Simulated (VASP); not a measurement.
# Si30B (a cell with a defect) in VASP: notebook, part 2 of 2

VASP 6.6.1. Earlier steps stand in the parts before.

### 3 Single point, PBE

Contents of INCAR:

```
PREC = Accurate
ENCUT = 420
EDIFF = 1E-6
ISMEAR = -1
SIGMA = 0.01
LREAL = Auto
LASPH = True
NELM = 120
ALGO = Normal
ISIF = 2
LWAVE = False
LCHARG = True
GGA = PE
LELF = True
LVHAR = True
NELECT = 124.0
NBANDS = 82
GGA_COMPAT = False
```

Contents of KPOINTS:

```
Automatic mesh
0
Gamma
  1 1 1
```

Contents of POSCAR:

```
Si30B
1.0
   -5.4697269700      5.4697269700      5.4697269700
    5.4697269700     -5.4697269700      5.4697269700
    5.4697269700      5.4697269700     -5.4697269700
Si B
30 1
Direct
    0.0103110466      0.0062534510      0.2601491061
    0.0102187581      0.2603393688      0.0061375777
   -0.0092896671      0.4850464760      0.7399688143
   -0.0092939725      0.7401657994      0.4849068018
    0.2307392599     -0.0168590914     -0.0170531990
    0.2596415211      0.2614353675      0.7505972094
    0.2595723711      0.7507652979      0.2613365503
    0.4906539730     -0.0080996633      0.7368930958
    0.4975029877      0.2741507420      0.4648651088
    0.4974547301      0.4651362423      0.2738357551
    0.4907209422      0.7371373078     -0.0082463123
    0.7364609164     -0.0118595913      0.4943858013
    0.7630697434      0.2481079063      0.2479502605
    0.7365477325      0.4946390575     -0.0118628690
    0.8585212670      0.8543189004      0.8541378315
    0.0011277441      0.0054339908      0.5101677650
    0.0307149059      0.2699375294      0.2698384244
    0.0011299719      0.5103565670      0.0052514019
   -0.0139624469      0.7263639170      0.7262079834
    0.2522707788     -0.0032706788      0.2442528116
    0.2521652450      0.2444325750     -0.0034268820
    0.2418262108      0.4972547549      0.7245776730
    0.2417931798      0.7246497430      0.4971423646
    0.4992378711      0.0001412365     -0.0000465438
    0.4959052735      0.2523886221      0.7247001757
    0.4956976863      0.7247376063      0.2520768938
    0.7511879021      0.0125444115      0.7540679225
    0.7420485708      0.2410419319      0.4859002747
    0.7420355368      0.4860832245      0.2409620060
    0.7512345275      0.7542312508      0.0123707684
    0.1799558947      0.4951048266      0.4950436035
```

Potentials or basis: VASP PAW PBE potentials, release 64 (Si, B).

Started as:

```
$ cat potpaw_PBE.64/Si/POTCAR potpaw_PBE.64/B/POTCAR > POTCAR
$ mpirun -np 1 vasp_gam > vasp.out
```

OUTCAR:

```text
PREC = Accurate
   ENCUT = 420
   EDIFF = 1E-6
   ISMEAR = -1
   LREAL = Auto
   LASPH = True
   NELM = 120
   ISIF = 2
   GGA = PE
   NELECT = 124.0

 ion  position               nearest neighbor table
   1  0.010  0.006  0.260-  20 2.38  30 2.40  16 2.40  17 2.41
   2  0.010  0.260  0.006-  21 2.38  27 2.40  18 2.40  17 2.41
   3  0.991  0.485  0.740-  19 2.35  28 2.36  22 2.40  18 2.41
[... 336 lines left out ...]
  -------------------------------------------------------------------------------------
  Total        4.1024187     -4.0507319     -4.0444999     -0.6131625      8.2908096     -0.6062288
  in kB       10.0413853     -9.9148727     -9.8996190     -1.5008221     20.2932025     -1.4838506
  external PRESSURE =      -3.2577021 kB  Pullay stress =       0.0000000 kB

 VOLUME and BASIS-vectors are now :
 -----------------------------------------------------------------------------
  energy-cutoff  :      420.00
  volume of cell :      654.57
      direct lattice vectors                 reciprocal lattice vectors
    -5.469726970  5.469726970  5.469726970     0.000000000  0.091412241  0.091412241
     5.469726970 -5.469726970  5.469726970     0.091412241  0.000000000  0.091412241
     5.469726970  5.469726970 -5.469726970     0.091412241  0.091412241  0.000000000

 POSITION                                       TOTAL-FORCE (eV/Angst)
 -----------------------------------------------------------------------------------
      1.40075      1.44514     -1.33234         0.000306     -0.005534     -0.002037
      1.40166     -1.33452      1.44631        -0.001958     -0.000076     -0.004327
      1.28158      6.81327      4.02456         0.001085     -0.001928      0.001300
      1.28192      4.02269      6.81509         0.001243      0.002948     -0.002293
      9.49188      1.26102      1.26314        -0.001515     -0.001004     -0.003266
      4.11537      4.09575     -1.25541        -0.000500     -0.000766     -0.005063
[... 23 lines left out ...]
      0.08406      0.05127      8.16682         0.002631      0.002507      0.000602
      4.43153      0.98397      0.98464        -0.000717      0.000733      0.004846
 -----------------------------------------------------------------------------------
    total drift:                                0.003409      0.004487      0.006671

  FREE ENERGIE OF THE ION-ELECTRON SYSTEM (eV)
  ---------------------------------------------------
  free  energy   TOTEN  =      -157.2741781895 eV

  energy  without entropy=     -157.2741781894  energy(sigma->0) =     -157.27417819
```

Wall time 2.2 min (1 thread of Intel Xeon (Emerald Rapids), shared host); peak memory 0.51 GiB.

Results:

```
Free energy   : -157.2742 eV
Largest force : 0.012 eV/Å
```

Forces in eV/Å, atoms in the order of the input:
```
Si   0.000 -0.006 -0.002
Si  -0.002  0.000 -0.004
Si   0.001 -0.002  0.001
Si   0.001  0.003 -0.002
Si  -0.002 -0.001 -0.003
Si  -0.001 -0.001 -0.005
Si  -0.006 -0.004 -0.001
Si   0.002  0.005 -0.001
Si   0.001  0.006 -0.006
Si  -0.003 -0.002 -0.001
Si   0.001 -0.002  0.000
Si  -0.001  0.001  0.004
Si  -0.004 -0.002 -0.004
Si  -0.005  0.002  0.002
Si  -0.006  0.000 -0.001
Si  -0.001  0.003  0.002
Si   0.002 -0.010 -0.007
Si   0.002  0.003  0.002
Si   0.001  0.003  0.004
Si   0.006 -0.004  0.000
Si   0.001 -0.001 -0.002
Si   0.003  0.006 -0.004
Si   0.004 -0.007  0.005
Si  -0.003  0.004  0.006
Si   0.002 -0.005 -0.007
Si   0.006 -0.003  0.004
Si  -0.001  0.000  0.003
Si  -0.001  0.001  0.007
Si  -0.002  0.009  0.004
Si   0.003  0.003  0.001
B   -0.001  0.001  0.005
```

Levels at points of the mesh, in eV from the Fermi level:
| k point | band 59 | band 60 | band 61 | band 62 | band 63 | band 64 | band 65 | band 66 |
| --- | --- | --- | --- | --- | --- | --- | --- | --- |
| (0.00, 0.00, 0.00) | -0.67 | -0.67 | -0.58 | -0.24 | 0.55 | 0.67 | 0.74 | 0.75 |

Caveat: the k points lie up to 0.81 Å⁻¹ apart, too coarse for converged energies, forces and pressures; the cell carries a net charge on a neutralising background, which shifts energy and pressure; the cell is charged against a uniform background, so pressure and absolute levels hang on convention.

### 4 Single point, PBE

Contents of INCAR:

```
PREC     = Accurate       # precision mode
ENCUT    = 420            # plane-wave cutoff, eV
EDIFF    = 1E-6           # SCF threshold, eV
ISMEAR   = -1             # smearing method
SIGMA    = 0.01           # smearing width, eV
LREAL    = Auto         
LASPH    = True           # aspherical terms in the spheres
NELM     = 120            # most SCF steps
ALGO     = Normal         # electronic algorithm
ISIF     = 2              # what is computed and relaxed
LWAVE    = False          # write WAVECAR
LCHARG   = False          # write CHGCAR
GGA      = PE             # functional
NELECT   = 124.0        
NBANDS   = 82             # bands
GGA_COMPAT= False
```

Contents of KPOINTS:

```
regular mesh
0
Gamma
  1 1 1
```

Contents of POSCAR:

```
Si30B
1.0
   -5.4697269700      5.4697269700      5.4697269700
    5.4697269700     -5.4697269700      5.4697269700
    5.4697269700      5.4697269700     -5.4697269700
Si B
30 1
Direct
    0.0103111180      0.0062535114      0.2601491825
    0.0102187002      0.2603393200      0.0061375093
   -0.0092896776      0.4850464227      0.7399688361
   -0.0092939740      0.7401658295      0.4849067448
    0.2307392137     -0.0168591596     -0.0170532278
    0.2596415704      0.2614354442      0.7505972460
    0.2595723713      0.7507653531      0.2613365361
    0.4906539238     -0.0080996730      0.7368930885
    0.4975029860      0.2741507041      0.4648650680
    0.4974547203      0.4651362881      0.2738357889
    0.4907209290      0.7371372506     -0.0082462983
    0.7364608914     -0.0118596413      0.4943857371
    0.7630697150      0.2481079051      0.2479503104
    0.7365477330      0.4946390405     -0.0118628408
    0.8585212801      0.8543188765      0.8541378803
    0.0011277528      0.0054340007      0.5101676949
    0.0307148786      0.2699375139      0.2698384230
    0.0011299467      0.5103565526      0.0052513590
   -0.0139624885      0.7263638609      0.7262079116
    0.2522707271     -0.0032707300      0.2442527767
    0.2521652374      0.2444325845     -0.0034269535
    0.2418262387      0.4972547103      0.7245776657
    0.2417931475      0.7246497900      0.4971423647
    0.4992378989      0.0001412319     -0.0000465288
    0.4959052828      0.2523886489      0.7247002495
    0.4956976856      0.7247376371      0.2520769332
    0.7511879519      0.0125444104      0.7540678945
    0.7420485560      0.2410419217      0.4859002130
    0.7420355755      0.4860832203      0.2409620274
    0.7512344807      0.7542312482      0.0123707272
    0.1799558745      0.4951047858      0.4950436310
```

Potentials or basis: VASP PAW PBE potentials, release 64 (Si, B).

Started as:

```
$ cat potpaw_PBE.64/Si/POTCAR potpaw_PBE.64/B/POTCAR > POTCAR
$ mpirun -np 1 vasp_gam > vasp.out
```

OUTCAR:

```text
PREC = Accurate
   ENCUT = 420
   EDIFF = 1E-6
   ISMEAR = -1
   LREAL = Auto
   LASPH = True
   NELM = 120
   ISIF = 2
   GGA = PE
   NELECT = 124.0

 ion  position               nearest neighbor table
   1  0.010  0.006  0.260-  20 2.38  30 2.40  16 2.40  17 2.41
   2  0.010  0.260  0.006-  21 2.38  27 2.40  18 2.40  17 2.41
   3  0.991  0.485  0.740-  19 2.35  28 2.36  22 2.40  18 2.41
[... 336 lines left out ...]
  -------------------------------------------------------------------------------------
  Total        4.1024196     -4.0507321     -4.0445055     -0.6131406      8.2907976     -0.6062447
  in kB       10.0413874     -9.9148732     -9.8996326     -1.5007686     20.2931732     -1.4838896
  external PRESSURE =      -3.2577061 kB  Pullay stress =       0.0000000 kB

 VOLUME and BASIS-vectors are now :
 -----------------------------------------------------------------------------
  energy-cutoff  :      420.00
  volume of cell :      654.57
      direct lattice vectors                 reciprocal lattice vectors
    -5.469726970  5.469726970  5.469726970     0.000000000  0.091412241  0.091412241
     5.469726970 -5.469726970  5.469726970     0.091412241  0.000000000  0.091412241
     5.469726970  5.469726970 -5.469726970     0.091412241  0.091412241  0.000000000

 POSITION                                       TOTAL-FORCE (eV/Angst)
 -----------------------------------------------------------------------------------
      1.40075      1.44514     -1.33234         0.000300     -0.005544     -0.002040
      1.40166     -1.33452      1.44631        -0.001955     -0.000071     -0.004324
      1.28158      6.81327      4.02456         0.001081     -0.001933      0.001306
      1.28192      4.02269      6.81509         0.001245      0.002950     -0.002297
      9.49188      1.26102      1.26314        -0.001514     -0.001008     -0.003260
      4.11537      4.09575     -1.25541        -0.000506     -0.000767     -0.005069
[... 23 lines left out ...]
      0.08406      0.05127      8.16682         0.002632      0.002517      0.000601
      4.43153      0.98398      0.98464        -0.000715      0.000727      0.004854
 -----------------------------------------------------------------------------------
    total drift:                                0.003408      0.004487      0.006671

  FREE ENERGIE OF THE ION-ELECTRON SYSTEM (eV)
  ---------------------------------------------------
  free  energy   TOTEN  =      -157.2741781909 eV

  energy  without entropy=     -157.2741781909  energy(sigma->0) =     -157.27417819
```

It took 2 min on 1 thread of Intel Xeon 8481C, shared host; peak memory 0.51 GiB.

Results:

- Free energy: -157.2742 eV
- Largest force: 0.012 eV/Å

Forces in eV/Å, atoms in the order of the input:
```
Si   0.000 -0.006 -0.002
Si  -0.002  0.000 -0.004
Si   0.001 -0.002  0.001
Si   0.001  0.003 -0.002
Si  -0.002 -0.001 -0.003
Si  -0.001 -0.001 -0.005
Si  -0.006 -0.004 -0.001
Si   0.002  0.005 -0.001
Si   0.001  0.006 -0.006
Si  -0.003 -0.002 -0.001
Si   0.001 -0.002  0.000
Si  -0.001  0.001  0.004
Si  -0.004 -0.002 -0.004
Si  -0.005  0.002  0.002
Si  -0.006  0.000 -0.001
Si  -0.001  0.003  0.002
Si   0.002 -0.010 -0.007
Si   0.002  0.003  0.002
Si   0.001  0.003  0.004
Si   0.006 -0.004  0.000
Si   0.001 -0.001 -0.002
Si   0.004  0.006 -0.004
Si   0.004 -0.007  0.005
Si  -0.003  0.004  0.006
Si   0.002 -0.005 -0.007
Si   0.006 -0.003  0.004
Si  -0.001  0.000  0.003
Si  -0.001  0.001  0.007
Si  -0.002  0.009  0.004
Si   0.003  0.003  0.001
B   -0.001  0.001  0.005
```

Levels at points of the mesh, in eV from the Fermi level:
```csv
k point,band 60,band 61,band 62,band 63,band 64,band 65
"(0.00, 0.00, 0.00)",-0.67,-0.58,-0.24,0.55,0.67,0.74
```

Caveat: the k points lie up to 0.81 Å⁻¹ apart, too coarse for converged energies, forces and pressures; the cell carries a net charge on a neutralising background, which shifts energy and pressure; the cell is charged against a uniform background, so pressure and absolute levels hang on convention.

### 5 Single point, PBE, collinear spin

Contents of INCAR:

```
SYSTEM = Si30B
ALGO = Normal
EDIFF = 1E-6
ENCUT = 420
GGA = PE
GGA_COMPAT = .FALSE.
ISIF = 2
ISMEAR = -1
ISPIN = 2
LASPH = .TRUE.
LCHARG = .TRUE.
LELF = .TRUE.
LORBIT = 11
LREAL = Auto
LVHAR = .TRUE.
LWAVE = .FALSE.
MAGMOM = 0.01 0.01 0.01 0.01 0.02 0.01 0.01 0.01 0 0 0.01 0.01 0.01 0.02 0 0.01 0.02 0.02 0.01 0.01 0.02 0.02 0.07 0.02 0.01 0 0 0.01 0.01 0.02 0.04
NBANDS = 86
NELM = 200
NUPDOWN = 1.0
PREC = Accurate
SIGMA = 0.01
```

Contents of KPOINTS:

```
k-points
0
G
  1 1 1
  0 0 0
```

Contents of POSCAR:

```
Si30B
1.0
   -5.4697269700      5.4697269700      5.4697269700
    5.4697269700     -5.4697269700      5.4697269700
    5.4697269700      5.4697269700     -5.4697269700
Si B
30 1
Direct
   -0.0053702531     -0.0029802694      0.2519857925
    0.0079419474      0.2534336987      0.0235565217
   -0.0048186013      0.4868477720      0.7436713654
   -0.0081246520      0.7359751237      0.4998590698
    0.2510347430     -0.0001071622     -0.0021314672
    0.2425354881      0.2448487029      0.7477516807
    0.2515706985      0.7515719423      0.2428696478
    0.5085109987      0.0084974935      0.7568111499
    0.4937770604      0.2723324229      0.5000041513
    0.5037430762      0.4965336447      0.2716177078
    0.4841529428      0.7299679058     -0.0236940841
    0.7462132970     -0.0043875344      0.4999399664
    0.7514453769      0.2431239852      0.2562217771
    0.7532460021      0.5021240050      0.0021065870
    0.7322213280      0.7249052809      0.7283400154
   -0.0028664790     -0.0101543765      0.4998561085
    0.0253617822      0.2729037210      0.3000150710
    0.0036975596      0.4938777657      0.0031671321
   -0.0023311881      0.7399459905      0.7517239666
    0.2485267891      0.0075762000      0.2520955083
    0.2528259935      0.2566448166      0.0111067950
    0.2253156964      0.4728163069      0.6999840943
    0.2491958634      0.8000713118      0.4998294573
    0.5004400573     -0.0091783559     -0.0033372506
    0.4964877876      0.2554775072      0.7479443097
    0.4948762211      0.7356866055      0.2427462699
    0.7520184234     -0.0071293822      0.7571120507
    0.7372818790      0.2452924269      0.4999570327
    0.7457122937      0.4880792965      0.2480833453
    0.7414411964      0.7454585360     -0.0112692598
    0.5624885301      0.4984443613      0.4999572698
```

Started as:

```
$ cat potpaw_PBE.64/Si/POTCAR potpaw_PBE.64/B/POTCAR > POTCAR
$ mpirun -np 1 vasp_gam > vasp.out
```

It took 4.3 min on 1 thread of Intel Xeon 8481C, shared host; peak memory 0.71 GiB.

The run converged. Its results:

* Free energy: -162.5846 eV
* Pressure: -2.3 GPa
* Largest force: 0.031 eV/Å
* Net moment: 1.00 μB per cell
* Site moments: Si +0.01, +0.00, +0.02, +0.07 (each value once); B +0.03 μB
* Valence electrons inside the program's atomic spheres: Si 1.66, 1.64, 1.67, 1.68, 1.59, 1.65 (each value once); B 1.74

Forces on the atoms (eV/Å):
```
Si   0.007  0.013  0.006
Si   0.007 -0.001  0.017
Si  -0.001 -0.006  0.000
Si  -0.008  0.010  0.003
Si   0.001  0.004  0.002
Si  -0.011 -0.002  0.008
Si  -0.004  0.004 -0.012
Si   0.002  0.004 -0.010
Si  -0.010  0.011  0.011
Si  -0.011 -0.011  0.002
Si  -0.007  0.002  0.018
Si   0.009 -0.009 -0.012
Si   0.006 -0.001  0.003
Si  -0.006 -0.002 -0.008
Si   0.011  0.004 -0.002
Si   0.004 -0.003 -0.011
Si  -0.018 -0.022 -0.013
Si   0.015 -0.011 -0.001
Si   0.011 -0.006  0.004
Si  -0.001  0.000 -0.001
Si   0.000 -0.002 -0.001
Si   0.021  0.014 -0.014
Si   0.001 -0.002  0.012
Si   0.008 -0.011 -0.008
Si  -0.003 -0.004  0.003
Si  -0.002  0.005  0.003
Si  -0.011  0.009  0.003
Si  -0.013  0.011  0.001
Si   0.008 -0.007  0.008
Si  -0.002  0.002  0.008
B   -0.002  0.006 -0.019
```

Stress tensor (GPa, compression positive):
```
-2.67 -1.89 -0.48
-1.89 -2.67  0.49
-0.48  0.49 -1.65
```

Caveat: the k points lie up to 0.81 Å⁻¹ apart, too coarse for converged energies, forces and pressures; the total moment is fixed, so each spin has its own Fermi level and the state may be an excited one.
